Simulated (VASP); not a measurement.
# Co (P6_3/mmc) in VASP: further runs

Co is run at these levels: PBEsol; tasks: electric field gradients.

Everything below comes from runs of VASP 6.6.1. Logs are shortened: lines on timing, memory, paths and dates and some standing lists are left out, and cuts for length are marked.

## (1) The cell of the first run

Symmetry: P6_3/mmc, No. 194, hexagonal system. Conventional cell: a = 2.468 Å, b = 2.468 Å, c = 4.008 Å, α = 90.00°, β = 90.00°, γ = 120.00°. Within 3.2 Å of Co (site symmetry -6m2) lie 12 Co at 2.46 to 2.47 Å.

## (2) Electric field gradients, PBEsol, collinear spin, ferromagnetic start (10.57 Å³/atom)

Contents of INCAR:

```
ALGO = Normal ; EDIFF = 1E-8
ENCUT = 520 ; GGA = PS
ISIF = 2 ; ISMEAR = -1
ISPIN = 2 ; LASPH = True
LCHARG = False ; LEFG = True
LMAXMIX = 4 ; LORBIT = 11
LREAL = False ; LWAVE = False
MAGMOM = 2 2 ; NBANDS = 20
NELM = 150 ; PREC = Accurate
SIGMA = 0.05
```

Contents of KPOINTS:

```
k-points
0
Gamma
  19 19 10
```

Contents of POSCAR:

```
Co
1.0
    2.4680156958      0.0000000000      0.0000000000
   -1.2340078479      2.1373642896      0.0000000000
    0.0000000000      0.0000000000      4.0081971921
Co
2
Direct
    0.3333333333      0.6666666667      0.2500000000
    0.6666666667      0.3333333333      0.7500000000
```

Potentials or basis: VASP PAW PBE potentials, release 64 (Co).

Launch:

```console
cat potpaw_PBE.64/Co/POTCAR > POTCAR
mpirun -np 1 vasp_std > vasp.out
```

OUTCAR:

```text
EDIFF = 1E-8
   ENCUT = 520
   GGA = PS
   ISIF = 2
   ISMEAR = -1
   ISPIN = 2
   LASPH = True
   LORBIT = 11
   LREAL = False
   NELM = 150
   PREC = Accurate

 ion  position               nearest neighbor table
   1  0.333  0.667  0.250-   2 2.46   2 2.46   2 2.46   2 2.46   2 2.46   2 2.46
   2  0.667  0.333  0.750-   1 2.46   1 2.46   1 2.46   1 2.46   1 2.46   1 2.46

  LATTYP: Found a hexagonal cell.
 ALAT       =     2.4680156958
 C/A-ratio  =     1.6240566050

  Lattice vectors:

 A1 = (   2.4680156958,   0.0000000000,   0.0000000000)
 A2 = (  -1.2340078479,   2.1373642896,   0.0000000000)
 A3 = (   0.0000000000,   0.0000000000,   4.0081971921)

Analysis of symmetry for initial positions (statically):
=====================================================================
 Subroutine PRICEL returns:
 Original cell was already a primitive cell.

 Routine SETGRP: Setting up the symmetry group for a
 hexagonal supercell.

 Subroutine GETGRP returns: Found 24 space group operations
 (whereof 12 operations were pure point group operations)
 out of a pool of 24 trial point group operations.

The static configuration has the point symmetry D_3d.
 The point group associated with its full space group is D_6h.

Analysis of symmetry for dynamics (positions and initial velocities):
=====================================================================
 Subroutine PRICEL returns:
 Original cell was already a primitive cell.

 Routine SETGRP: Setting up the symmetry group for a
 hexagonal supercell.

 Subroutine GETGRP returns: Found 24 space group operations
 (whereof 12 operations were pure point group operations)
 out of a pool of 24 trial point group operations.

The dynamic configuration has the point symmetry D_3d.
 The point group associated with its full space group is D_6h.

Analysis of structural, dynamic, and magnetic symmetry:
=====================================================================
 Subroutine PRICEL returns:
 Original cell was already a primitive cell.

 Routine SETGRP: Setting up the symmetry group for a
 hexagonal supercell.

 Subroutine GETGRP returns: Found 24 space group operations
[... 709 lines left out ...]
     19      34.1452      0.00000
     20      35.8644      0.00000

 [... further k-points ...]

 spin component 2

 k-point     1 :       0.0000    0.0000    0.0000
  band No.  band energies     occupation
      1       1.3778      1.00000
      2       6.1068      1.00000
      3       9.3769      1.00000
      4       9.4286      1.00000
      5       9.4286      1.00000
      6       9.8035      1.00000
[... 541 lines left out ...]
     19      34.5000      0.00000
     20      36.2603      0.00000

 [... further k-points ...]

------------------------ aborting loop because EDIFF is reached ----------------------------------------

  FORCE on cell =-STRESS in cart. coord.  units (eV):
  Direction    XX          YY          ZZ          XY          YZ          ZX
  --------------------------------------------------------------------------------------
  -------------------------------------------------------------------------------------
  Total       -0.6263076     -0.6263076     -0.8551993     -0.0000000      0.0000000      0.0000000
  in kB      -47.4594535    -47.4594535    -64.8040870     -0.0000000      0.0000000      0.0000000
  external PRESSURE =     -53.2409980 kB  Pullay stress =       0.0000000 kB

 VOLUME and BASIS-vectors are now :
 -----------------------------------------------------------------------------
  energy-cutoff  :      520.00
  volume of cell :       21.14
      direct lattice vectors                 reciprocal lattice vectors
     2.468015696  0.000000000  0.000000000     0.405183809  0.233932981  0.000000000
    -1.234007848  2.137364290  0.000000000     0.000000000  0.467865962  0.000000000
     0.000000000  0.000000000  4.008197192     0.000000000  0.000000000  0.249488723

 POSITION                                       TOTAL-FORCE (eV/Angst)
 -----------------------------------------------------------------------------------
     -0.00000      1.42491      1.00205        -0.000000      0.000000      0.000000
      1.23401      0.71245      3.00615         0.000000      0.000000      0.000000
 -----------------------------------------------------------------------------------
    total drift:                               -0.000000      0.000000     -0.000000

  FREE ENERGIE OF THE ION-ELECTRON SYSTEM (eV)
  ---------------------------------------------------
  free  energy   TOTEN  =       -15.4710961292 eV

  energy  without entropy=      -15.4562090873  energy(sigma->0) =      -15.46365261

 Electric field gradients (V/A^2)
---------------------------------------------------------------------
 ion       V_xx      V_yy      V_zz      V_xy      V_xz      V_yz
---------------------------------------------------------------------
   1       1.382     1.384    -2.766     0.001     0.000     0.000
   2       1.382     1.384    -2.766     0.001     0.000     0.000
---------------------------------------------------------------------

 Electric field gradients after diagonalization (V/A^2)
 (convention: |V_zz| > |V_xx| > |V_yy|)
----------------------------------------------------------------------
 ion       V_xx      V_yy      V_zz     asymmetry (V_yy - V_xx)/ V_zz
----------------------------------------------------------------------
   1       1.384     1.382    -2.766       0.001
   2       1.384     1.382    -2.766       0.001
----------------------------------------------------------------------

           NMR quadrupolar parameters

 Cq : quadrupolar parameter    Cq=e*Q*V_zz/h
 eta: asymmetry parameters     (V_yy - V_xx)/ V_zz
 Q  : nuclear electric quadrupole moment in mb (millibarn)
----------------------------------------------------------------------
 ion       Cq(MHz)       eta       Q (mb)
----------------------------------------------------------------------
   1      -0.007       0.001       1.000
   2      -0.007       0.001       1.000
----------------------------------------------------------------------

 total charge

# of ion       s       p       d       tot
------------------------------------------
    1        0.500   0.547   7.276   8.323
    2        0.500   0.547   7.276   8.323
--------------------------------------------------
tot          0.999   1.094  14.552  16.646

 magnetization (x)

# of ion       s       p       d       tot
------------------------------------------
    1       -0.015  -0.051   1.655   1.589
    2       -0.015  -0.051   1.655   1.589
--------------------------------------------------
tot         -0.030  -0.103   3.310   3.178
```

OSZICAR:

```text
N       E                     dE             d eps       ncg     rms          rms(c)
DAV:   1     0.832937230192E+02    0.83294E+02   -0.82319E+03 20304   0.124E+03
DAV:   2    -0.133659016812E+02   -0.96660E+02   -0.86872E+02 19492   0.217E+02
DAV:   3    -0.178836274448E+02   -0.45177E+01   -0.43298E+01 21748   0.566E+01
DAV:   4    -0.179515022920E+02   -0.67875E-01   -0.67819E-01 23516   0.610E+00
DAV:   5    -0.179535374789E+02   -0.20352E-02   -0.20351E-02 22428   0.102E+00    0.163E+01
DAV:   6    -0.159375426742E+02    0.20160E+01   -0.82498E+00 21812   0.598E+01    0.682E+00
DAV:   7    -0.155134563606E+02    0.42409E+00   -0.12699E+00 22620   0.212E+01    0.387E+00
DAV:   8    -0.154885803257E+02    0.24876E-01   -0.15173E-02 27212   0.121E+00    0.172E+00
DAV:   9    -0.154721729740E+02    0.16407E-01   -0.25985E-03 32180   0.936E-01    0.474E-01
DAV:  10    -0.154712042035E+02    0.96877E-03   -0.46679E-04 24868   0.248E-01    0.141E-01
DAV:  11    -0.154711050113E+02    0.99192E-04   -0.54846E-05 29212   0.116E-01    0.303E-02
DAV:  12    -0.154710991459E+02    0.58653E-05   -0.51711E-06 21448   0.205E-02    0.184E-02
DAV:  13    -0.154710965251E+02    0.26208E-05   -0.20364E-06 29252   0.162E-02    0.814E-03
DAV:  14    -0.154710963190E+02    0.20613E-06   -0.22114E-07 20896   0.374E-03    0.197E-03
DAV:  15    -0.154710960683E+02    0.25067E-06   -0.76517E-09 13464   0.139E-03    0.102E-03
DAV:  16    -0.154710961054E+02   -0.37016E-07   -0.26048E-09 10240   0.607E-04    0.387E-04
DAV:  17    -0.154710961270E+02   -0.21679E-07   -0.55326E-10  9968   0.201E-04    0.331E-05
DAV:  18    -0.154710961292E+02   -0.21180E-08   -0.15630E-10  9876   0.113E-04
   1 F= -.15471096E+02 E0= -.15463653E+02  d E =-.148870E-01  mag=     3.1563
```

stdout:

```text
POSCAR found type information on POSCAR Co
 POSCAR found :  1 types and       2 ions
 scaLAPACK will be used
 -----------------------------------------------------------------------------
|                                                                             |
|                                                                             |
|     You enforced a specific xc type in the INCAR file but a different       |
|     I HOPE YOU KNOW WHAT YOU ARE DOING!                                     |
|                                                                             |
 -----------------------------------------------------------------------------

 LDA part: xc-table for (Slater+PW92), standard interpolation
 POSCAR, INCAR and KPOINTS ok, starting setup
 FFT: planning ... GRIDC
 FFT: planning ... GRID_SOFT
 FFT: planning ... GRID
 WAVECAR not read
 entering main loop
ion   1

ion   2
```

Run time: 2.3 min. Hardware: 1 thread of Oxide Virtual Turin-like, shared host; peak memory 0.21 GiB.

What came out:

```yaml
Free_energy: -15.4711 eV
Pressure: -5.3 GPa
Net_moment: 3.16 μB per cell
Site_moments: Co +1.59 μB
Largest_electric_field_gradient_by_atom: Co -2.8 V/Å²
Valence_electrons_inside_the_program's_atomic_spheres: Co 8.32
```

Stress tensor (GPa, compression positive):
```
-4.75  0.00  0.00
 0.00 -4.75  0.00
 0.00  0.00 -6.48
```

Electric field gradients, principal values (V/Å²):
| atom | least | middle | greatest (by size) |
| --- | --- | --- | --- |
| 1 Co | 1.382 | 1.384 | -2.766 |
| 2 Co | 1.382 | 1.384 | -2.766 |

Caveat: the cell stands under tension; without QUAD_EFG the Cq values of the log hold for a quadrupole moment of 1 mb, not for the nuclei; the PAW data sets were made with another functional, which shifts forces and pressure a little.

(Continued in part 2 of 3.)
